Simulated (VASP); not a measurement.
# CrGaO3 (R32) in VASP: single point with PBE+U

Aim: the single point of CrGaO3 with PBE+U.

Everything below comes from runs of VASP 6.6.1. Logs are shortened: lines on timing, memory, paths and dates and some standing lists are left out, and cuts for length are marked.

### Step 1. The cell of the first run

The structure is trigonal, space group R32 (No. 155). The conventional cell has a = 5.057 Å, b = 5.057 Å, c = 13.684 Å, α = 90.00°, β = 90.00°, γ = 120.00°. Within 2.6 Å of Ga (site symmetry 3) lie 6 O at 1.97 to 2.08 Å. Within 2.6 Å of Cr (site symmetry 3) lie 6 O at 1.99 to 2.06 Å. O (site symmetry 2) has 2 Cr at 1.99 Å and 2 Ga at 2.08 Å and 8 O at 2.65 to 2.89 Å within 2.9 Å. Within 2.9 Å of O (site symmetry 2) lie 2 Ga at 1.97 Å and 2 Cr at 2.06 Å and 8 O at 2.66 to 2.89 Å.

### Step 2. Single point, PBE+U, collinear spin, ferromagnetic start

INCAR reads:

```
  PREC = Accurate
  ENCUT = 520
  EDIFF = 1E-7
  ISMEAR = 0
  SIGMA = 0.02
  LREAL = F
  LASPH = T
  NELM = 150
  ALGO = Normal
  ISIF = 2
  LWAVE = F
  LCHARG = T
  ISPIN = 2
  MAGMOM = 0 0 2.75 2.75 0 0 0 0 0 0
  LORBIT = 11
  LMAXMIX = 4
  LDAU = T
  LDAUTYPE = 2
  LDAUL = -1 2 -1
  LDAUU = 0 3.7 0
  LDAUJ = 0 0 0
  LDAUPRINT = 1
  GGA = PE
  LELF = T
  LVHAR = T
  NBANDS = 58
```

KPOINTS reads:

```
Automatic mesh
0
Gamma
  6 6 6
```

POSCAR reads:

```
CrGaO3
1.0
    2.5285778168      1.4598750849      4.5612455388
   -2.5285778168      1.4598750849      4.5612455388
    0.0000000000     -2.9197501647      4.5612455404
Ga Cr O
2 2 6
Direct
    0.3530060444      0.3530060444      0.3530060444
    0.1469939556      0.1469939556      0.1469939556
    0.6492171131      0.6492171131      0.6492171131
    0.8507828869      0.8507828869      0.8507828869
    0.5522172106      0.9477827894      0.2500000000
    0.2500000000      0.5522172106      0.9477827894
    0.9477827894      0.2500000000      0.5522172106
    0.4464120670      0.0535879330      0.7500000000
    0.7500000000      0.4464120670      0.0535879330
    0.0535879330      0.7500000000      0.4464120670
```

Potentials or basis: VASP PAW PBE potentials, release 64 (Ga_d, Cr_pv, O).

The run is started by

```bash
$ cat potpaw_PBE.64/Ga_d/POTCAR potpaw_PBE.64/Cr_pv/POTCAR potpaw_PBE.64/O/POTCAR > POTCAR
$ mpirun -np 1 vasp_std > vasp.out
```

OUTCAR:

```text
PREC = Accurate
   ENCUT = 520
   EDIFF = 1E-7
   ISMEAR = 0
   LREAL = F
   LASPH = T
   NELM = 150
   ISIF = 2
   ISPIN = 2
   LORBIT = 11
   GGA = PE

 ion  position               nearest neighbor table
   1  0.353  0.353  0.353-   8 1.97  10 1.97   9 1.97   6 2.08   5 2.08   7 2.08   2 2.82   3 2.96
                             3 2.96   3 2.96
   2  0.147  0.147  0.147-   8 1.97   9 1.97  10 1.97   7 2.08   5 2.08   6 2.08   1 2.82   4 2.96
                             4 2.96   4 2.96
   3  0.649  0.649  0.649-   5 1.99   7 1.99   6 1.99   9 2.06   8 2.06  10 2.06   4 2.76   1 2.96
                             1 2.96   1 2.96
   4  0.851  0.851  0.851-   5 1.99   6 1.99   7 1.99  10 2.06   8 2.06   9 2.06   3 2.76   2 2.96
                             2 2.96   2 2.96
   5  0.552  0.948  0.250-   3 1.99   4 1.99   1 2.08   2 2.08
   6  0.250  0.552  0.948-   4 1.99   3 1.99   1 2.08   2 2.08
   7  0.948  0.250  0.552-   3 1.99   4 1.99   2 2.08   1 2.08
   8  0.446  0.054  0.750-   1 1.97   2 1.97   3 2.06   4 2.06
   9  0.750  0.446  0.054-   2 1.97   1 1.97   3 2.06   4 2.06
  10  0.054  0.750  0.446-   1 1.97   2 1.97   4 2.06   3 2.06

  LATTYP: Found a trigonal (rhomboedric) cell.
 ALAT       =     5.4157088090
 COS(alpha) =     0.5640145135

  Lattice vectors:

 A1 = (   2.5285778168,   1.4598750849,   4.5612455388)
 A2 = (  -2.5285778168,   1.4598750849,   4.5612455388)
 A3 = (   0.0000000000,  -2.9197501647,   4.5612455404)

Analysis of symmetry for initial positions (statically):
=====================================================================
 Subroutine PRICEL returns:
 Original cell was already a primitive cell.

 Routine SETGRP: Setting up the symmetry group for a
 trigonal (rhombohedral) supercell.

 Subroutine GETGRP returns: Found  6 space group operations
 (whereof  3 operations were pure point group operations)
 out of a pool of 12 trial point group operations.

The static configuration has the point symmetry C_3 .
 The point group associated with its full space group is D_3 .

Analysis of symmetry for dynamics (positions and initial velocities):
=====================================================================
 Subroutine PRICEL returns:
 Original cell was already a primitive cell.

 Routine SETGRP: Setting up the symmetry group for a
 trigonal (rhombohedral) supercell.

 Subroutine GETGRP returns: Found  6 space group operations
 (whereof  3 operations were pure point group operations)
 out of a pool of 12 trial point group operations.

The dynamic configuration has the point symmetry C_3 .
 The point group associated with its full space group is D_3 .

Analysis of structural, dynamic, and magnetic symmetry:
=====================================================================
 Subroutine PRICEL returns:
 Original cell was already a primitive cell.

 Routine SETGRP: Setting up the symmetry group for a
 trigonal (rhombohedral) supercell.

 Subroutine GETGRP returns: Found  6 space group operations
 (whereof  3 operations were pure point group operations)
 out of a pool of 12 trial point group operations.

The overall configuration has the point symmetry C_3 .
 The point group associated with its full space group is D_3 .

 Subroutine INISYM returns: Found  6 space group operations
[... 182 lines left out ...]
  o =  0.2995  v = -0.4139 -0.4461  0.0000  0.6702 -0.4249  0.0000  0.0000  0.0000  0.0000  0.0000      0.0000  0.0000  0.0000  0.0000  0.0000  0.0000  0.0000  0.0000  0.0000  0.0000
  o =  0.2995  v =  0.4249  0.6702 -0.0000  0.4461 -0.4139  0.0000  0.0000  0.0000  0.0000  0.0000      0.0000  0.0000  0.0000  0.0000  0.0000  0.0000  0.0000  0.0000  0.0000  0.0000
  o =  0.9480  v =  0.4751 -0.4322  0.0000 -0.4063 -0.6499  0.0000  0.0000  0.0000  0.0000  0.0000      0.0000  0.0000  0.0000  0.0000  0.0000  0.0000  0.0000  0.0000  0.0000  0.0000
  o =  0.9480  v =  0.6499 -0.4063  0.0000  0.4322  0.4751  0.0000  0.0000  0.0000  0.0000  0.0000      0.0000  0.0000  0.0000  0.0000  0.0000  0.0000  0.0000  0.0000  0.0000  0.0000
  o =  0.9542  v = -0.0000  0.0000  1.0000  0.0000  0.0000  0.0000  0.0000  0.0000  0.0000  0.0000      0.0000  0.0000  0.0000  0.0000  0.0000  0.0000  0.0000  0.0000  0.0000  0.0000

atom =   4  type =  2  l = 2

 onsite density matrix

spin component  1

  0.7198  0.3044 -0.0000  0.0570 -0.0000
  0.3044  0.5277  0.0000 -0.0000  0.0570
 -0.0000  0.0000  0.9542 -0.0000 -0.0000
  0.0570 -0.0000 -0.0000  0.5277 -0.3044
 -0.0000  0.0570 -0.0000 -0.3044  0.7198

spin component  2

  0.1002 -0.0737  0.0000 -0.0141  0.0000
 -0.0737  0.1425 -0.0000  0.0000 -0.0141
  0.0000 -0.0000  0.0508  0.0000  0.0000
 -0.0141  0.0000  0.0000  0.1425  0.0737
  0.0000 -0.0141  0.0000  0.0737  0.1002

 occupancies and eigenvectors

  o =  0.0434  v =  0.0000  0.0000  0.0000  0.0000  0.0000 -0.4679 -0.4395  0.0000  0.4137 -0.6455      0.0000  0.0000  0.0000  0.0000  0.0000  0.0000  0.0000  0.0000  0.0000  0.0000
  o =  0.0434  v =  0.0000  0.0000  0.0000  0.0000  0.0000 -0.6455 -0.4137  0.0000 -0.4395  0.4679      0.0000  0.0000  0.0000  0.0000  0.0000  0.0000  0.0000  0.0000  0.0000  0.0000
  o =  0.0508  v =  0.0000  0.0000  0.0000  0.0000  0.0000  0.0000  0.0000  1.0000 -0.0000  0.0000      0.0000  0.0000  0.0000  0.0000  0.0000  0.0000  0.0000  0.0000  0.0000  0.0000
  o =  0.1992  v =  0.0000  0.0000  0.0000  0.0000  0.0000  0.4231 -0.4425  0.0000 -0.6632 -0.4304      0.0000  0.0000  0.0000  0.0000  0.0000  0.0000  0.0000  0.0000  0.0000  0.0000
  o =  0.1992  v =  0.0000  0.0000  0.0000  0.0000  0.0000 -0.4304  0.6632 -0.0000 -0.4425 -0.4231      0.0000  0.0000  0.0000  0.0000  0.0000  0.0000  0.0000  0.0000  0.0000  0.0000
  o =  0.2995  v =  0.4140 -0.4461  0.0000 -0.6701 -0.4249  0.0000  0.0000  0.0000  0.0000  0.0000      0.0000  0.0000  0.0000  0.0000  0.0000  0.0000  0.0000  0.0000  0.0000  0.0000
  o =  0.2995  v = -0.4249  0.6701 -0.0000 -0.4461 -0.4140  0.0000  0.0000  0.0000  0.0000  0.0000      0.0000  0.0000  0.0000  0.0000  0.0000  0.0000  0.0000  0.0000  0.0000  0.0000
  o =  0.9480  v =  0.4751  0.4322 -0.0000 -0.4063  0.6499  0.0000  0.0000  0.0000  0.0000  0.0000      0.0000  0.0000  0.0000  0.0000  0.0000  0.0000  0.0000  0.0000  0.0000  0.0000
  o =  0.9480  v =  0.6499  0.4063 -0.0000  0.4322 -0.4751  0.0000  0.0000  0.0000  0.0000  0.0000      0.0000  0.0000  0.0000  0.0000  0.0000  0.0000  0.0000  0.0000  0.0000  0.0000
  o =  0.9542  v =  0.0000  0.0000  1.0000 -0.0000  0.0000  0.0000  0.0000  0.0000  0.0000  0.0000      0.0000  0.0000  0.0000  0.0000  0.0000  0.0000  0.0000  0.0000  0.0000  0.0000

 number of electron      85.9999981 magnetization       6.0000181

 Free energy of the ion-electron system (eV)
  ---------------------------------------------------
  ext. energy  EPLUGINS =         0.00000000
  ---------------------------------------------------
  free energy    TOTEN  =       -69.17688498 eV

  energy without entropy =      -69.17688498  energy(sigma->0) =      -69.17688498

 E-fermi :   5.1151     XC(G=0): -11.8770

 val. band max:        4.9889011151   @ k =  -0.3333   0.1667   0.1667
 cond. band min:       7.8641708876   @ k =   0.5000   0.5000   0.0000
 fundamental gap:      2.8752697726
 Fermi energy:         5.1151330798

 spin component 1

 k-point     1 :       0.0000    0.0000    0.0000
  band No.  band energies     occupation
      1     -38.6151      1.00000
      2     -38.5762      1.00000
      3     -38.5762      1.00000
      4     -38.5699      1.00000
      5     -38.5699      1.00000
      6     -38.4878      1.00000
[... 2777 lines left out ...]
     54      14.0682      0.00000
     55      14.7756      0.00000

 [... further k-points ...]

 [bands above 55 left out]

------------------------ aborting loop because EDIFF is reached ----------------------------------------

  FORCE on cell =-STRESS in cart. coord.  units (eV):
  Direction    XX          YY          ZZ          XY          YZ          ZX
  --------------------------------------------------------------------------------------
  -------------------------------------------------------------------------------------
  Total        1.3445935      1.3445935      1.3686624      0.0000000      0.0000000      0.0000000
  in kB       21.3243045     21.3243045     21.7060205      0.0000000      0.0000000      0.0000000
  external PRESSURE =      21.4515432 kB  Pullay stress =       0.0000000 kB

 VOLUME and BASIS-vectors are now :
 -----------------------------------------------------------------------------
  energy-cutoff  :      520.00
  volume of cell :      101.02
      direct lattice vectors                 reciprocal lattice vectors
     2.528577817  1.459875085  4.561245539     0.197739613  0.114165019  0.073079454
    -2.528577817  1.459875085  4.561245539    -0.197739613  0.114165019  0.073079454
     0.000000000 -2.919750165  4.561245540     0.000000000 -0.228330038  0.073079454

 POSITION                                       TOTAL-FORCE (eV/Angst)
 -----------------------------------------------------------------------------------
      0.00000      0.00000      4.83044         0.000000      0.000000      0.028112
      0.00000      0.00000      2.01143         0.000000     -0.000000     -0.028112
      0.00000      0.00000      8.88372         0.000000      0.000000      0.011201
      0.00000      0.00000     11.64189         0.000000     -0.000000     -0.011201
     -1.00022      1.45988      7.98218        -0.045504      0.000000      0.000000
     -0.76418     -1.59615      7.98218         0.022752     -0.039408      0.000000
      1.76440      0.13628      7.98218         0.022752      0.039408     -0.000000
      0.99329     -1.45988      5.70156        -0.092048      0.000000      0.000000
      0.76765      1.59015      5.70156         0.046024     -0.079716      0.000000
     -1.76093     -0.13027      5.70156         0.046024      0.079716     -0.000000
 -----------------------------------------------------------------------------------
    total drift:                                0.000000     -0.000000     -0.000000

  FREE ENERGIE OF THE ION-ELECTRON SYSTEM (eV)
  ---------------------------------------------------
  free  energy   TOTEN  =       -69.1768849770 eV

  energy  without entropy=      -69.1768849770  energy(sigma->0) =      -69.17688498

 total charge

# of ion       s       p       d       tot
------------------------------------------
    1        0.666   0.692  10.227  11.585
    2        0.666   0.692  10.227  11.585
    3        0.291   6.327   3.957  10.574
    4        0.291   6.327   3.957  10.574
    5        1.558   3.496   0.000   5.054
    6        1.558   3.496   0.000   5.054
    7        1.558   3.496   0.000   5.054
    8        1.555   3.502   0.000   5.056
    9        1.555   3.502   0.000   5.056
   10        1.555   3.502   0.000   5.056
--------------------------------------------------
tot         11.253  35.030  28.366  74.649

 magnetization (x)

# of ion       s       p       d       tot
------------------------------------------
    1        0.017   0.007   0.002   0.026
    2        0.017   0.007   0.002   0.026
    3        0.024   0.030   2.907   2.961
    4        0.024   0.030   2.907   2.961
    5       -0.002  -0.026   0.000  -0.028
    6       -0.002  -0.026   0.000  -0.028
    7       -0.002  -0.026   0.000  -0.028
    8       -0.000  -0.027   0.000  -0.028
    9       -0.000  -0.027   0.000  -0.028
   10       -0.000  -0.027   0.000  -0.028
--------------------------------------------------
tot          0.074  -0.086   5.818   5.806
```

Run time: 8.6 min. Hardware: 1 thread of Intel Xeon Platinum 8259CL at 2.50GHz (Skylake/Cascade Lake), shared host; peak memory 0.46 GiB.

Results:

```yaml
Free_energy: -69.1769 eV
Pressure: 2.1 GPa
Largest_force: 0.092 eV/Å
Band_gap_on_the_k_mesh: 2.88 eV (least direct gap 3.00 eV)
Net_moment: 6.00 μB per cell
Site_moments: Ga +0.03; Cr +2.96; O -0.03 μB
Valence_electrons_inside_the_program's_atomic_spheres: Ga 11.59; Cr 10.57; O 5.05, 5.06 (each value once)
```

Forces on the atoms (eV/Å):
```
Ga   0.000  0.000  0.028
Ga   0.000  0.000 -0.028
Cr   0.000  0.000  0.011
Cr   0.000  0.000 -0.011
O   -0.046  0.000  0.000
O    0.023 -0.039  0.000
O    0.023  0.039  0.000
O   -0.092  0.000  0.000
O    0.046 -0.080  0.000
O    0.046  0.080  0.000
```

Eigenvalues of the final occupation matrices:
```tsv
site	spin	trace	eigenvalues
site 3 d	1	3.45	0.30 0.30 0.95 0.95 0.95
site 3 d	2	0.54	0.04 0.04 0.05 0.20 0.20
site 4 d	1	3.45	0.30 0.30 0.95 0.95 0.95
site 4 d	2	0.54	0.04 0.04 0.05 0.20 0.20
```

Caveat: the run started ferromagnetic, and an antiferromagnetic order may lie lower in energy. A k mesh can miss the band edges.
